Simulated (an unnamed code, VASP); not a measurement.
# Two plane-wave programs on BiO5

```xyz
6
Lattice="-2.8754 2.8754 2.4091 2.8754 -2.8754 2.4091 2.8754 2.8754 -2.4091" Properties=species:S:1:pos:R:3 pbc="T T T"
Bi    0.0000    0.0000    0.0000
O    -0.4575    2.4131    2.4091
O     2.4131    0.4575    2.4091
O     3.3330    0.4624    0.0000
O     0.4624    2.4179    0.0000
O     0.0000    0.0000    2.4091
```

Alike in both runs: functional PBE; k mesh 5 × 5 × 5; occupations gaussian, width 0.2 eV; no spin polarisation.

The unnamed code relaxed the structure, and its values are those at the end. VASP's run is a single point on that final structure, the one shown.

|  | VASP | unnamed code |
| --- | --- | --- |
| version | VASP 6.6.1 | unnamed code |
| potentials or method | VASP PAW PBE potentials, release 64 (Bi_d, O_h) | scalar-relativistic, plane waves, PAW |
| plane-wave cutoff (eV) | 1340 | 420 |
| valence electrons in the cell | 45 | 45 |

|  | VASP | unnamed code | unnamed code less VASP |
| --- | --- | --- | --- |
| gap on the k mesh at the Fermi level (eV) | none | none | - |
| pressure (GPa) | -0.1 | 0.2 | +0.24 |
| rms of the force components (eV/Å) | 0.014 | 0.008 | -0.0055 |

A gap of «none» marks a metal or a gap that the smearing closes.

Neither program's run includes spin-orbit coupling.

How long it took:

- unnamed code: 67 s of wall time on 1 thread of an AMD EPYC 7R43 (Zen 3), started by `dft run input.yaml --threads 1 --pin off --max-ram 2560MiB --backend cpu --events-out ev --progress --plain --runs-dir out`.

Each time is that of a single run on a shared host, so it is rough. The unnamed code's time covers its whole relaxation, of 15 steps. The unnamed code was a development build. These times show the scale of the cost.
